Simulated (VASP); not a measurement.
# ZnS (F-43m) in VASP: further runs

The runs below take ZnS through relaxation of cell and atoms, single point, with PBE.

All numbers are computed with VASP 6.6.1; they aren't measurements. Logs are shortened: lines on timing, memory, paths and dates and some standing lists are left out, and cuts for length are marked.

### 1 The cell of the first run

The structure is cubic, space group F-43m (No. 216). The conventional cell has a = 5.387 Å, b = 5.387 Å, c = 5.387 Å, α = 90.00°, β = 90.00°, γ = 90.00°. Within 3.1 Å of Zn (site symmetry -43m) lie 4 S at 2.33 Å. Within 3.1 Å of S (site symmetry -43m) lie 4 Zn at 2.33 Å.

### 2 Relaxation of cell and atoms, PBE

The input, INCAR:

```
PREC = Accurate
ENCUT = 500
EDIFF = 1E-7
ISMEAR = 0
SIGMA = 0.02
LREAL = False
LASPH = True
NELM = 120
ALGO = Normal
ISIF = 3
LWAVE = False
LCHARG = False
GGA = PE
IBRION = 2
NSW = 100
EDIFFG = -0.002
GGA_COMPAT = False
NELMIN = 4
```

The input, KPOINTS:

```
Automatic mesh
0
Gamma
  10 10 10
```

The input, POSCAR:

```
ZnS
1.0
    0.0000000000      2.6936828800      2.6936828800
    2.6936828800      0.0000000000      2.6936828800
    2.6936828800      2.6936828800      0.0000000000
Zn S
1 1
Direct
    0.0000000000      0.0000000000      0.0000000000
    0.2500000000      0.2500000000      0.2500000000
```

Potentials or basis: VASP PAW PBE potentials, release 64 (Zn, S).

Launch:

```bash
$ cat potpaw_PBE.64/Zn/POTCAR potpaw_PBE.64/S/POTCAR > POTCAR
$ mpirun -np 1 vasp_std > vasp.out
```

OUTCAR:

```text
PREC = Accurate
   ENCUT = 500
   EDIFF = 1E-7
   ISMEAR = 0
   LREAL = False
   LASPH = True
   NELM = 120
   ISIF = 3
   GGA = PE
   IBRION = 2
   NSW = 100
   EDIFFG = -0.002
   NELMIN = 4

 ion  position               nearest neighbor table
   1  0.000  0.000  0.000-   2 2.33   2 2.33   2 2.33   2 2.33
   2  0.250  0.250  0.250-   1 2.33   1 2.33   1 2.33   1 2.33

  LATTYP: Found a face centered cubic cell.
 ALAT       =     5.3873657600

  Lattice vectors:

 A1 = (   0.0000000000,   2.6936828800,   2.6936828800)
 A2 = (   2.6936828800,   0.0000000000,   2.6936828800)
 A3 = (   2.6936828800,   2.6936828800,   0.0000000000)

Analysis of symmetry for initial positions (statically):
=====================================================================
 Subroutine PRICEL returns:
 Original cell was already a primitive cell.

 Routine SETGRP: Setting up the symmetry group for a
 face centered cubic supercell.

 Subroutine GETGRP returns: Found 24 space group operations
 (whereof 24 operations were pure point group operations)
 out of a pool of 48 trial point group operations.

The static configuration has the point symmetry T_d .

Analysis of symmetry for dynamics (positions and initial velocities):
=====================================================================
 Subroutine PRICEL returns:
 Original cell was already a primitive cell.

 Routine SETGRP: Setting up the symmetry group for a
 face centered cubic supercell.

 Subroutine GETGRP returns: Found 24 space group operations
 (whereof 24 operations were pure point group operations)
 out of a pool of 48 trial point group operations.

The dynamic configuration has the point symmetry T_d .

 Subroutine INISYM returns: Found 24 space group operations
 (whereof 24 operations are pure point group operations),
 and found     1 'primitive' translations

----------------------------------------------------------------------------------------

                                     Primitive cell

  volume of cell :      39.0903

  direct lattice vectors                    reciprocal lattice vectors
     0.000000000  2.693682880  2.693682880    -0.185619474  0.185619474  0.185619474
     2.693682880  0.000000000  2.693682880     0.185619474 -0.185619474  0.185619474
     2.693682880  2.693682880  0.000000000     0.185619474  0.185619474 -0.185619474
[... 97 lines left out ...]
   EMIN   =  10.00;   EMAX   =-10.00  energy-range for DOS
   EFERMI =   0.00;   METHOD = LEGACY
   ISMEAR =     0;   SIGMA  =   0.02  broadening in eV -4-tet -1-fermi 0-gaus
   EFERMI_NEDOS =   21; number of points for ismear=-14 and -15
   IALGO  =     38    algorithm
   IMIX   =      4    mixing-type and parameters
     AMIX     =   0.40;   BMIX     =  1.00
     AMIX_MAG =   1.60;   BMIX_MAG =  1.00
  volume/ion in A,a.u.               =      19.55       131.90
  Fermi-wavevector in a.u.,A,eV,Ry     =   1.264181  2.388955 21.744194  1.598153
  Thomas-Fermi vector in A             =   2.397499
   LORBIT       =      0    0 simple, 1 ext, 2 COOP (PROOUT), +10 PAW based schemes
   GGA     = PE    functional components
   LHFCALC =     F    Hartree Fock is set to
   AEXX    =    0.0000 exact exchange contribution
   IVDW    =     0    specifies the selected vdW correction
   LEPSILON=     F    determine dielectric tensor
   LRPA    =     F    only Hartree local field effects (RPA)
 conjugate gradient relaxation of ions
 non-spin polarized calculation
 Gauss-broadening in eV      SIGMA  =   0.02
  energy-cutoff  :      500.00
  volume of cell :       39.09
 maximum number of plane-waves:      1006
   NGX = 13   NGY = 13   NGZ = 13

--------------------------------------- Ionic step        1  -------------------------------------------

 number of electron      18.0000006 magnetization

 Free energy of the ion-electron system (eV)
  ---------------------------------------------------
  ext. energy  EPLUGINS =         0.00000000
  ---------------------------------------------------
  free energy    TOTEN  =        -6.84223574 eV

  energy without entropy =       -6.84223574  energy(sigma->0) =       -6.84223574

------------------------ aborting loop because EDIFF is reached ----------------------------------------

  FORCE on cell =-STRESS in cart. coord.  units (eV):
  Direction    XX          YY          ZZ          XY          YZ          ZX
  --------------------------------------------------------------------------------------
  -------------------------------------------------------------------------------------
  Total        0.6041185      0.6041185      0.6041185      0.0000000     -0.0000000      0.0000000
  in kB       24.7607214     24.7607214     24.7607214      0.0000000     -0.0000000      0.0000000
  external PRESSURE =      24.7607214 kB  Pullay stress =       0.0000000 kB
[... 59 lines left out ...]
--------------------------------------- Ionic step        3  -------------------------------------------

 number of electron      17.9999987 magnetization

 Free energy of the ion-electron system (eV)
  ---------------------------------------------------
  ext. energy  EPLUGINS =         0.00000000
  ---------------------------------------------------
  free energy    TOTEN  =        -6.85202287 eV

  energy without entropy =       -6.85202287  energy(sigma->0) =       -6.85202287

 E-fermi :   2.0370     XC(G=0):  -9.5191

 val. band max:        1.8891927741   @ k =   0.0000   0.0000   0.0000
 cond. band min:       3.9006438365   @ k =   0.0000   0.0000   0.0000
 fundamental gap:      2.0114510624
 Fermi energy:         2.0369823516

 k-point     1 :       0.0000    0.0000    0.0000
  band No.  band energies     occupation
      1     -11.0893      2.00000
      2      -4.3585      2.00000
      3      -4.3585      2.00000
      4      -4.3585      2.00000
      5      -3.8879      2.00000
      6      -3.8879      2.00000
      7       1.8892      2.00000
      8       1.8892      2.00000
      9       1.8892      2.00000
     10       3.9006      0.00000
     11       8.3007      0.00000
     12       8.3007      0.00000
     13       8.3007      0.00000
[... 354 lines left out ...]
  band No.  band energies     occupation
      1     -10.1738      2.00000
      2      -4.3583      2.00000
      3      -4.1256      2.00000
      4      -4.1159      2.00000
      5      -3.8612      2.00000
      6      -3.8344      2.00000
      7      -1.7986      2.00000
      8      -0.0181      2.00000
      9       0.1843      2.00000
     10       5.9874      0.00000
     11       6.5552      0.00000
     12      10.6028      0.00000
     13      11.5478      0.00000

 [... further k-points ...]
[... 5 lines left out ...]
  --------------------------------------------------------------------------------------
  -------------------------------------------------------------------------------------
  Total        0.0012630      0.0012630      0.0012630      0.0000000      0.0000000      0.0000000
  in kB        0.0500923      0.0500923      0.0500923      0.0000000      0.0000000      0.0000000
  external PRESSURE =       0.0500923 kB  Pullay stress =       0.0000000 kB
[... 17 lines left out ...]
  FREE ENERGIE OF THE ION-ELECTRON SYSTEM (eV)
  ---------------------------------------------------
  free  energy   TOTEN  =        -6.8520228674 eV

  energy  without entropy=       -6.8520228674  energy(sigma->0) =       -6.85202287

 reached required accuracy - stopping structural energy minimisation
```

OSZICAR:

```text
N       E                     dE             d eps       ncg     rms          rms(c)
DAV:   1     0.892647168955E+02    0.89265E+02   -0.91047E+03  1230   0.162E+03
DAV:   2    -0.105398016623E+01   -0.90319E+02   -0.86122E+02  1312   0.281E+02
DAV:   3    -0.718755163779E+01   -0.61336E+01   -0.61061E+01  1517   0.732E+01
[... 27 lines left out ...]
DAV:   4    -0.685210671089E+01    0.48591E-03   -0.30102E-04  1468   0.284E-01    0.963E-02
DAV:   5    -0.685202401789E+01    0.82693E-04   -0.83280E-05  1833   0.190E-01    0.191E-02
DAV:   6    -0.685202318908E+01    0.82881E-06   -0.26084E-05  1312   0.640E-02    0.913E-03
DAV:   7    -0.685202287325E+01    0.31583E-06   -0.12695E-06  1482   0.210E-02    0.418E-03
DAV:   8    -0.685202286740E+01    0.58492E-08   -0.34180E-07  1193   0.831E-03
   3 F= -.68520229E+01 E0= -.68520229E+01  d E =-.978713E-02
```

CONTCAR:

```text
ZnS
   1.00000000000000
     0.0000000000000000    2.7233801583308113    2.7233801583308113
     2.7233801583308113   -0.0000000000000000    2.7233801583308113
     2.7233801583308113    2.7233801583308113    0.0000000000000000
  Zn              S
     1     1
Direct
     0.0000000000000000    0.0000000000000000    0.0000000000000000
     0.2500000000000000    0.2500000000000000    0.2500000000000000

  0.00000000E+00  0.00000000E+00  0.00000000E+00
  0.00000000E+00  0.00000000E+00  0.00000000E+00
```

It took 62 s on 1 thread of Intel Xeon 8481C, shared host; peak memory 0.17 GiB.

What came out:

| Item | Value |
| --- | --- |
| Free energy | -6.8520 eV |
| Relaxed volume | 20.20 Å³/atom |
| Relaxed cell | a = 3.851 Å, b = 3.851 Å, c = 3.851 Å, α = 60.00°, β = 60.00°, γ = 60.00° |
| Space group after relaxing (to 0.1 Å) | F-43m (No. 216) |
| Energy gained by relaxing | 4.9 meV/atom |
| Ionic steps | 3 |
| Pressure after relaxing | 0.0 GPa |
| Band gap on the k mesh | 2.01 eV |

The path:
```csv
step,energy change (eV),largest force (eV/Å),pressure (GPa),volume (Å³)
1,0.0000,0.0000,2.48,39.09
2,-0.0088,0.0000,-0.70,40.82
3,-0.0098,0.0000,0.01,40.40
```

Final structure:
```
CELL_PARAMETERS angstrom
0.00000 2.72338 2.72338
2.72338 0.00000 2.72338
2.72338 2.72338 0.00000
ATOMIC_POSITIONS crystal
Zn 0.00000 0.00000 0.00000
S 0.25000 0.25000 0.25000
```

### 3 Single point, PBE

The input, INCAR:

```
SYSTEM = ZnS
PREC     = Accurate       ! precision mode
ENCUT    = 500            ! plane-wave cutoff, eV
EDIFF    = 1E-6           ! SCF threshold, eV
ISMEAR   = 0              ! smearing method
SIGMA    = 0.1            ! smearing width, eV
LREAL    = .FALSE.        ! projectors in reciprocal space
LASPH    = .TRUE.         ! aspherical terms in the spheres
NELM     = 120            ! most SCF steps
ALGO     = Normal         ! electronic algorithm
ISIF     = 2              ! what is computed and relaxed
LWAVE    = .FALSE.        ! write WAVECAR
LCHARG   = .FALSE.        ! write CHGCAR
GGA      = PE             ! functional
NBANDS   = 16             ! bands
GGA_COMPAT= .FALSE.
```

The input, KPOINTS:

```
regular mesh
0
G
  6 6 6
  0 0 0
```

POSCAR is that of step 2.

Potentials or basis: VASP PAW PBE potentials, release 64 (Zn, S).

Launch:

```bash
$ cat potpaw_PBE.64/Zn/POTCAR potpaw_PBE.64/S/POTCAR > POTCAR
$ mpirun -np 1 vasp_std > vasp.out
```

It used 10 s of CPU time on 1 thread of Intel Xeon 8481C, with other jobs on the host.

The run converged. Its results:

- Free energy: -6.8391 eV
- Pressure: 2.5 GPa
- Band gap on the k mesh: 2.15 eV

Levels at points of the mesh, in eV from the valence-band top:
```
           k point  band 7  band 8  band 9  band 10  band 11  band 12
(0.00, 0.00, 0.00)    0.00    0.00    0.00     2.15     6.39     6.39
(0.50, 0.00, 0.00)   -5.35   -0.88   -0.88     3.33     6.92     6.92
(0.50, 0.50, 0.00)   -4.60   -2.25   -2.25     3.38     4.07    11.04
```

### 4 Single point, PBE

This run uses another cell than the first one, of 20.16 Å³/atom.

The input, INCAR:

```
SYSTEM = ZnS
ALGO = Normal
EDIFF = 1E-6
ENCUT = 500
GGA = PE
GGA_COMPAT = .FALSE.
ISIF = 2
ISMEAR = 0
LASPH = .TRUE.
LCHARG = .TRUE.
LELF = .TRUE.
LREAL = .FALSE.
LVHAR = .TRUE.
LWAVE = .FALSE.
NBANDS = 16
NELM = 120
PREC = Accurate
SIGMA = 0.02
```

The input, KPOINTS:

```
k-points
0
G
  10 10 10
  0 0 0
```

The input, POSCAR:

```
ZnS
1.0
    0.0000000000      2.7217879727      2.7217879727
    2.7217879727      0.0000000000      2.7217879727
    2.7217879727      2.7217879727      0.0000000000
Zn S
1 1
Direct
    0.0000000000      0.0000000000      0.0000000000
    0.2500000000      0.2500000000      0.2500000000
```

Launch:

```bash
$ cat potpaw_PBE.64/Zn/POTCAR potpaw_PBE.64/S/POTCAR > POTCAR
$ mpirun -np 1 vasp_std > vasp.out
```

Run time: 41 s. Hardware: 1 thread of AMD EPYC (Zen 3), shared host; peak memory 0.14 GiB.

It converged, with:

| Item | Value |
| --- | --- |
| Free energy | -6.8524 eV |
| Pressure | 0.1 GPa |
| Band gap on the k mesh | 2.02 eV |

Levels at points of the mesh, in eV from the valence-band top:
| k point | band 5 | band 6 | band 7 | band 8 | band 9 | band 10 | band 11 | band 12 | band 13 | band 14 |
| --- | --- | --- | --- | --- | --- | --- | --- | --- | --- | --- |
| (0.00, 0.00, 0.00) | -5.78 | -5.78 | 0.00 | 0.00 | 0.00 | 2.02 | 6.41 | 6.41 | 6.41 | 11.74 |
| (0.50, 0.00, 0.00) | -5.75 | -5.59 | -5.15 | -0.83 | -0.83 | 3.27 | 6.94 | 6.94 | 8.79 | 12.07 |
| (0.50, 0.50, 0.00) | -5.71 | -5.57 | -4.47 | -2.14 | -2.14 | 3.46 | 4.07 | 10.83 | 11.82 | 11.82 |

### 5 The runs side by side

```csv
task,cell,k mesh,smearing,gap on the mesh (eV),pressure (GPa)
relaxation of cell and atoms,"relaxed from a = 3.809 Å, angles 60.0°, 2 atoms",10 × 10 × 10,gaussian 0.02 eV,2.01,0.0
single point,"a = 3.809 Å, angles 60.0°, 2 atoms",6 × 6 × 6,gaussian 0.1 eV,2.15,2.5
single point,"a = 3.849 Å, angles 60.0°, 2 atoms",10 × 10 × 10,gaussian 0.02 eV,2.02,0.1
```

Alike in all rows: level PBE; potentials or basis VASP PAW PBE potentials, release 64 (Zn, S); no spin polarisation; cutoff (eV) 500.

Total energies depend on the potentials used, so only differences within one code and one set of settings carry meaning.
